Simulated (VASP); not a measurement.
ZrSe3, 4 atoms in the cell. The structure is cubic, space group Im-3m (No. 229). The conventional cell has a = 5.636 Å, b = 5.636 Å, c = 5.636 Å, α = 90.00°, β = 90.00°, γ = 90.00°. Within 3.7 Å of Zr (site symmetry m-3m) lie 6 Se at 2.82 Å. Se (site symmetry 4/mmm) has 2 Zr at 2.82 Å and 4 Se at 2.82 Å within 3.7 Å. The cell was generated, and may not be a known phase.

- Program: VASP 6.6.1
- Task: single point
- Functional: PBE
- Potentials or basis: VASP PAW PBE potentials, release 64 (Zr_sv, Se)
- Cutoff: 500 eV
- k mesh: 4 × 4 × 4
- Occupations: gaussian, width 0.1 eV
- Spin: no spin polarisation
- Dipole correction: no
- Further INCAR settings: ALGO = Normal; EDIFF = 1e-06; NBANDS = 23

Potentials or basis: VASP PAW PBE potentials, release 64 (Zr_sv, Se).

The run is started by

```sh
$ cat potpaw_PBE.64/Zr_sv/POTCAR potpaw_PBE.64/Se/POTCAR > POTCAR
$ mpirun -np 1 vasp_std > vasp.out
```

Hardware: 1 thread of Intel(R) Xeon(R) Processor (Emerald Rapids) (shared host).

Problem. How long does it take, and how much memory?

Solution. It took 24 s on 1 thread of Intel(R) Xeon(R) Processor (Emerald Rapids) (shared host), peak memory 0.2 GiB. Counts: scf iterations 13, k points 8.
